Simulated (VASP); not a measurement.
# Mo3W (P6_3/mmc) in VASP: single point with PBE

Aim: the single point of Mo3W with PBE.

Everything below comes from runs of VASP 6.6.1. Logs are shortened: lines on timing, memory, paths and dates and some standing lists are left out, and cuts for length are marked.

### Step 1. The cell of the first run

Symmetry: P6_3/mmc, No. 194, hexagonal system. Conventional cell: a = 5.522 Å, b = 5.522 Å, c = 4.913 Å, α = 90.00°, β = 90.00°, γ = 120.00°. Mo (site symmetry mm2) has 8 Mo at 2.76 to 2.93 Å and 4 W at 2.76 to 2.93 Å within 3.6 Å. Within 3.6 Å of W (site symmetry -6m2) lie 12 Mo at 2.76 to 2.93 Å.

The cell was generated, and may not be a known phase.

### Step 2. Single point, PBE

Input file INCAR:

```
SYSTEM = Mo3W
PREC = Accurate
ENCUT = 500
EDIFF = 1E-6
ISMEAR = 0
SIGMA = 0.1
LREAL = .False.
LASPH = .True.
NELM = 120
ALGO = Normal
ISIF = 2
LWAVE = .False.
LCHARG = .False.
GGA = PE
NBANDS = 66
GGA_COMPAT = .False.
```

Input file KPOINTS:

```
regular mesh
0
Gamma
  12 12 8
  0 0 0
```

Input file POSCAR:

```
Mo3W
1.0
    5.5216566645      0.0000000000      0.0000000000
   -2.7608283323      4.7818949424      0.0000000000
    0.0000000000      0.0000000000      4.9125038069
Mo W
6 2
Direct
    0.1669137369      0.3338274737      0.2500000000
    0.6661725263      0.8330862631      0.2500000000
    0.1669137369      0.8330862631      0.2500000000
    0.8330862631      0.6661725263      0.7500000000
    0.3338274737      0.1669137369      0.7500000000
    0.8330862631      0.1669137369      0.7500000000
    0.3333333333      0.6666666667      0.7500000000
    0.6666666667      0.3333333333      0.2500000000
```

Potentials or basis: VASP PAW PBE potentials, release 64 (Mo_sv, W_sv).

Command:

```bash
> cat potpaw_PBE.64/Mo_sv/POTCAR potpaw_PBE.64/W_sv/POTCAR > POTCAR
> mpirun -np 1 vasp_std > vasp.out
```

OUTCAR:

```text
SYSTEM = Mo3W
   PREC = Accurate
   ENCUT = 500
   EDIFF = 1E-6
   ISMEAR = 0
   LREAL = .False.
   LASPH = .True.
   NELM = 120
   ISIF = 2
   GGA = PE

 ion  position               nearest neighbor table
   1  0.167  0.334  0.250-   2 2.76   3 2.76   8 2.76   8 2.76   2 2.76   3 2.76   7 2.93   7 2.93
                             5 2.93   5 2.93   6 2.93   6 2.93
   2  0.666  0.833  0.250-   1 2.76   3 2.76   8 2.76   8 2.76   1 2.76   3 2.76   7 2.93   7 2.93
                             4 2.93   4 2.93   6 2.93   6 2.93
   3  0.167  0.833  0.250-   1 2.76   2 2.76   8 2.76   8 2.76   1 2.76   2 2.76   7 2.93   7 2.93
                             5 2.93   5 2.93   4 2.93   4 2.93
   4  0.833  0.666  0.750-   5 2.76   6 2.76   7 2.76   7 2.76   5 2.76   6 2.76   8 2.93   8 2.93
                             2 2.93   2 2.93   3 2.93   3 2.93
   5  0.334  0.167  0.750-   4 2.76   6 2.76   7 2.76   7 2.76   4 2.76   6 2.76   8 2.93   8 2.93
                             1 2.93   1 2.93   3 2.93   3 2.93
   6  0.833  0.167  0.750-   4 2.76   5 2.76   7 2.76   7 2.76   4 2.76   5 2.76   8 2.93   8 2.93
                             2 2.93   2 2.93   1 2.93   1 2.93
   7  0.333  0.667  0.750-   6 2.76   6 2.76   5 2.76   5 2.76   4 2.76   4 2.76   3 2.93   3 2.93
                             1 2.93   1 2.93   2 2.93   2 2.93
   8  0.667  0.333  0.250-   3 2.76   3 2.76   2 2.76   2 2.76   1 2.76   1 2.76   6 2.93   6 2.93
                             4 2.93   4 2.93   5 2.93   5 2.93

  LATTYP: Found a hexagonal cell.
 ALAT       =     5.5216566645
 C/A-ratio  =     0.8896793309

  Lattice vectors:

 A1 = (   5.5216566645,   0.0000000000,   0.0000000000)
 A2 = (  -2.7608283323,   4.7818949424,   0.0000000000)
 A3 = (   0.0000000000,   0.0000000000,   4.9125038069)

Analysis of symmetry for initial positions (statically):
=====================================================================
 Subroutine PRICEL returns:
 Original cell was already a primitive cell.

 Routine SETGRP: Setting up the symmetry group for a
 hexagonal supercell.

 Subroutine GETGRP returns: Found 24 space group operations
 (whereof 12 operations were pure point group operations)
 out of a pool of 24 trial point group operations.

The static configuration has the point symmetry D_3d.
 The point group associated with its full space group is D_6h.

Analysis of symmetry for dynamics (positions and initial velocities):
=====================================================================
 Subroutine PRICEL returns:
 Original cell was already a primitive cell.

 Routine SETGRP: Setting up the symmetry group for a
 hexagonal supercell.

 Subroutine GETGRP returns: Found 24 space group operations
 (whereof 12 operations were pure point group operations)
 out of a pool of 24 trial point group operations.

The dynamic configuration has the point symmetry D_3d.
 The point group associated with its full space group is D_6h.

 Subroutine INISYM returns: Found 24 space group operations
 (whereof 12 operations are pure point group operations),
 and found     1 'primitive' translations

----------------------------------------------------------------------------------------

                                     Primitive cell

  volume of cell :     129.7097

  direct lattice vectors                    reciprocal lattice vectors
     5.521656665  0.000000000  0.000000000     0.181105067  0.104561059  0.000000000
    -2.760828332  4.781894942  0.000000000     0.000000000  0.209122118  0.000000000
     0.000000000  0.000000000  4.912503807     0.000000000  0.000000000  0.203562183

  length of vectors
     5.521656665  5.521656664  4.912503807     0.209122118  0.209122118  0.203562183

  position of ions in fractional coordinates (direct lattice)
     0.166913737  0.333827474  0.250000000
     0.666172526  0.833086263  0.250000000
     0.166913737  0.833086263  0.250000000
     0.833086263  0.666172526  0.750000000
     0.333827474  0.166913737  0.750000000
     0.833086263  0.166913737  0.750000000
     0.333333333  0.666666667  0.750000000
     0.666666667  0.333333333  0.250000000

  ion indices of the primitive-cell ions
   primitive index   ion index
                 1           1
                 2           2
                 3           3
                 4           4
                 5           5
                 6           6
                 7           7
                 8           8

----------------------------------------------------------------------------------------

 KPOINTS: regular mesh

Automatic generation of k-mesh.
 Grid dimensions read from file:
 generate k-points for:   12   12    8

 Generating k-lattice:

  Cartesian coordinates                     Fractional coordinates (reciprocal lattice)
     0.015092089  0.008713422  0.000000000     0.083333333  0.000000000  0.000000000
     0.000000000  0.017426843  0.000000000     0.000000000  0.083333333  0.000000000
     0.000000000  0.000000000  0.025445273     0.000000000  0.000000000  0.125000000

  Length of vectors
     0.017426843  0.017426843  0.025445273

  Shift w.r.t. Gamma in fractional coordinates (k-lattice)
     0.000000000  0.000000000  0.000000000

 Subroutine IBZKPT returns following result:
 ===========================================

 Found     95 irreducible k-points:

 Following reciprocal coordinates:
            Coordinates               Weight
  0.000000  0.000000  0.000000      1.000000
  0.083333  0.000000  0.000000      6.000000
  0.166667  0.000000  0.000000      6.000000
  0.250000 -0.000000  0.000000      6.000000
  0.333333  0.000000  0.000000      6.000000
  0.416667  0.000000  0.000000      6.000000
[... 16 lines left out ...]
  0.250000 -0.000000  0.125000     12.000000
  0.333333  0.000000  0.125000     12.000000
 [... further k-points ...]
   k-points           NKPTS =     95   k-points in BZ     NKDIM =     95   number of bands    NBANDS=     66
   number of dos      NEDOS =    301   number of ions     NIONS =      8
   total plane-waves  NPLWV =  57600
   dimension x,y,z NGX =    40 NGY =   40 NGZ =   36
   dimension x,y,z NGXF=    80 NGYF=   80 NGZF=   72
   ions per type =               6   2
   NGX,Y,Z   is equivalent  to a cutoff of  12.04, 12.04, 12.18 a.u.
   NGXF,Y,Z  is equivalent  to a cutoff of  24.09, 24.09, 24.37 a.u.
 SYSTEM =  Mo3W
   PREC   = accura    normal or accurate (medium, high low for compatibility)
   ISTART =      0    job   : 0-new  1-cont  2-samecut
   ICHARG =      2    charge: 1-file 2-atom 10-const
   ISPIN  =      1    spin polarized calculation?
   LNONCOLLINEAR =      F non collinear calculations
   LSORBIT =      F    spin-orbit coupling
   LASPH  =      T    aspherical Exc in radial PAW
   ENCUT  =  500.0 eV  36.75 Ry    6.06 a.u.  10.07 10.07  8.96*2*pi/ulx,y,z
   NELM   =    120;   NELMIN=  2; NELMDL= -5     # of ELM steps
   EDIFF  = 0.1E-05   stopping-criterion for ELM
   LREAL  =      F    real-space projection
   EDIFFG = 0.1E-04   stopping-criterion for IOM
   NSW    =      0    number of steps for IOM
   IBRION =     -1    ionic relax: 0-MD 1-quasi-New 2-CG
   NFREE  =      0    steps in history (QN), initial steepest desc. (CG)
   ISIF   =      2    stress and relaxation
   ISYM   =      2    0-nonsym 1-usesym 2-fastsym
   POTIM  = 0.5000    time-step for ionic-motion
   TEBEG  =    0.0;   TEEND  =   0.0 temperature during run
   PSTRESS=    0.0 pullay stress
   NELECT =     112.0000    total number of electrons
   NUPDOWN=      -1.0000    fix difference up-down
   EMIN   =  10.00;   EMAX   =-10.00  energy-range for DOS
   EFERMI =   0.00;   METHOD = LEGACY
   ISMEAR =     0;   SIGMA  =   0.10  broadening in eV -4-tet -1-fermi 0-gaus
   EFERMI_NEDOS =   21; number of points for ismear=-14 and -15
   IALGO  =     38    algorithm
   IMIX   =      4    mixing-type and parameters
     AMIX     =   0.40;   BMIX     =  1.00
     AMIX_MAG =   1.60;   BMIX_MAG =  1.00
  volume/ion in A,a.u.               =      16.21       109.42
  Fermi-wavevector in a.u.,A,eV,Ry     =   1.558918  2.945929 33.065242  2.430227
  Thomas-Fermi vector in A             =   2.662353
   LORBIT       =      0    0 simple, 1 ext, 2 COOP (PROOUT), +10 PAW based schemes
   GGA     = PE    functional components
   LHFCALC =     F    Hartree Fock is set to
   AEXX    =    0.0000 exact exchange contribution
   IVDW    =     0    specifies the selected vdW correction
   LEPSILON=     F    determine dielectric tensor
   LRPA    =     F    only Hartree local field effects (RPA)
 non-spin polarized calculation
 Gauss-broadening in eV      SIGMA  =   0.10
  energy-cutoff  :      500.00
  volume of cell :      129.71
 maximum number of plane-waves:      3316
   NGX = 21   NGY = 21   NGZ = 17

 number of electron     111.9999990 magnetization

 Free energy of the ion-electron system (eV)
  ---------------------------------------------------
  ext. energy  EPLUGINS =         0.00000000
  ---------------------------------------------------
  free energy    TOTEN  =       -87.91349151 eV

  energy without entropy =      -87.86907044  energy(sigma->0) =      -87.89128097

 E-fermi :  11.4802     XC(G=0): -13.2472

 val. band max:       11.4788183975   @ k =   0.2500  -0.0000   0.1250
 cond. band min:      11.4867599036   @ k =   0.0000   0.0000   0.2500
 fundamental gap:      0.0079415061
 Fermi energy:        11.4801825016

 k-point     1 :       0.0000    0.0000    0.0000
  band No.  band energies     occupation
      1     -62.2392      2.00000
      2     -62.2383      2.00000
      3     -49.2843      2.00000
      4     -49.1846      2.00000
      5     -49.1103      2.00000
      6     -49.1103      2.00000
[... 58 lines left out ...]
     65      15.0577      0.00000
     66      15.0909      0.00000

 k-point     2 :       0.0833    0.0000    0.0000
  band No.  band energies     occupation
      1     -62.2392      2.00000
      2     -62.2383      2.00000
      3     -49.2818      2.00000
      4     -49.1829      2.00000
      5     -49.1130      2.00000
      6     -49.1104      2.00000
[... 1576 lines left out ...]
     65      13.6564      0.00000
     66      13.8396      0.00000

 [... further k-points ...]

------------------------ aborting loop because EDIFF is reached ----------------------------------------

  FORCE on cell =-STRESS in cart. coord.  units (eV):
  Direction    XX          YY          ZZ          XY          YZ          ZX
  --------------------------------------------------------------------------------------
  -------------------------------------------------------------------------------------
  Total        0.4580559      0.4580559      0.3488500     -0.0000000     -0.0000000      0.0000000
  in kB        5.6579195      5.6579195      4.3090045     -0.0000000     -0.0000000      0.0000000
  external PRESSURE =       5.2082811 kB  Pullay stress =       0.0000000 kB

 VOLUME and BASIS-vectors are now :
 -----------------------------------------------------------------------------
  energy-cutoff  :      500.00
  volume of cell :      129.71
      direct lattice vectors                 reciprocal lattice vectors
     5.521656665  0.000000000  0.000000000     0.181105067  0.104561059  0.000000000
    -2.760828332  4.781894942  0.000000000     0.000000000  0.209122118  0.000000000
     0.000000000  0.000000000  4.912503807     0.000000000  0.000000000  0.203562183

 POSITION                                       TOTAL-FORCE (eV/Angst)
 -----------------------------------------------------------------------------------
      0.00000      1.59633      1.22813        -0.000000      0.000535      0.000000
      1.37837      3.98373      1.22813        -0.000463     -0.000268      0.000000
     -1.37837      3.98373      1.22813         0.000463     -0.000268     -0.000000
      2.76083      3.18557      3.68438         0.000000     -0.000535      0.000000
      1.38246      0.79816      3.68438         0.000463      0.000268      0.000000
      4.13920      0.79816      3.68438        -0.000463      0.000268      0.000000
     -0.00000      3.18793      3.68438        -0.000000      0.000000      0.000000
      2.76083      1.59396      1.22813         0.000000     -0.000000      0.000000
 -----------------------------------------------------------------------------------
    total drift:                               -0.000001      0.000000     -0.000000

  FREE ENERGIE OF THE ION-ELECTRON SYSTEM (eV)
  ---------------------------------------------------
  free  energy   TOTEN  =       -87.9134915089 eV

  energy  without entropy=      -87.8690704379  energy(sigma->0) =      -87.89128097
```

It took 21 min on 1 thread of Oxide Virtual Turin-like, shared host; peak memory 0.59 GiB.

Results:

```
Free energy            : -87.9135 eV
Pressure               : 0.5 GPa
Band gap on the k mesh : zero (bands 56 and 57 overlap by 1.73 eV)
```

Stress tensor (GPa, compression positive):
```
0.57 0.00 0.00
0.00 0.57 0.00
0.00 0.00 0.43
```

Levels at points of the mesh, in eV from the Fermi level:
| k point | band 54 | band 55 | band 56 | band 57 | band 58 | band 59 |
| --- | --- | --- | --- | --- | --- | --- |
| (0.00, 0.00, 0.00) | -0.36 | -0.32 | -0.30 | -0.30 | -0.28 | -0.08 |
| (0.50, 0.00, 0.00) | -0.60 | -0.34 | -0.31 | -0.07 | -0.07 | 0.43 |
| (0.00, 0.00, 0.50) | 1.22 | 1.36 | 1.36 | 1.36 | 1.36 | 1.66 |
| (0.50, 0.00, 0.50) | -0.96 | -0.88 | -0.88 | 0.38 | 0.38 | 0.46 |

Caveat: spin-orbit coupling is left out, which moves the levels of the heavy elements.
